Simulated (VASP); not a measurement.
Here is a VASP 6.6.1 calculation.

File POSCAR:

```
GePS4
1.0
    0.1016051900      5.6938262600     -0.0123298900
    5.4639012900      0.1016051900      0.0006334200
    2.7822430700      2.9076473200     -4.6257716500
S Ge P
4 1 1
Direct
    0.3650320000      0.4316330000      0.7401850000
    0.5704850000      0.1066010000      0.2614120000
    0.8944160000      0.8242660000      0.7393650000
    0.1795550000      0.6421910000      0.2484490000
    0.9853250000      0.9965180000      0.0059800000
    0.2523850000      0.7540230000      0.4903240000
```

Contents of INCAR.step1:

```
PREC = Accurate
ENCUT = 550
ISMEAR = 1
SIGMA = 0.0142
LREAL = False
LASPH = True
NELM = 120
NBANDS = 30
GGA = PE
ALGO = Normal
EDIFF = 1E-5
LWAVE = True
LCHARG = False
GGA_COMPAT = False
```

INCAR.step2

```
PREC = Accurate
ENCUT = 550
EDIFF = 1E-6
ISMEAR = 1
SIGMA = 0.0142
LREAL = False
LASPH = True
NELM = 120
ALGO = Normal
ISIF = 2
LWAVE = False
LCHARG = True
METAGGA = R2SCAN
LMIXTAU = True
LELF = True
LVHAR = True
NBANDS = 30
ISTART = 1
GGA_COMPAT = False
```

File KPOINTS:

```
Automatic mesh
0
Gamma
  4 4 4
```

Potentials or basis: VASP PAW PBE potentials, release 64 (S, Ge_d, P).

Launch:

```bash
$ cat potpaw_PBE.64/S/POTCAR potpaw_PBE.64/Ge_d/POTCAR potpaw_PBE.64/P/POTCAR > POTCAR
$ cp INCAR.step1 INCAR
$ mpirun -np 1 vasp_std > vasp.out
$ cp INCAR.step2 INCAR
$ mpirun -np 1 vasp_std > vasp.out
```

Question: Estimate the largest force.

Answer: 0.654 eV/Å.

Question: What does it give for the pressure?

Answer: -0.3 GPa.

Question: Estimate the band gap on the k mesh.

Answer: Zero (an odd number of electrons rules out a gap without spin polarisation).

Stress tensor (GPa, compression positive):
```
 0.31 -1.45 -0.54
-1.45 -0.64  0.43
-0.54  0.43 -0.68
```

Caveat: the PAW data sets were made with another functional, which shifts forces and pressure a little; an odd number of electrons without spin polarisation forces a metal; a magnetic or distorted state may lie lower.

The r2SCAN single point behind this (6 atoms in its input) took 22 min on one MPI rank of Intel Xeon 8259CL. The host was shared with other jobs.
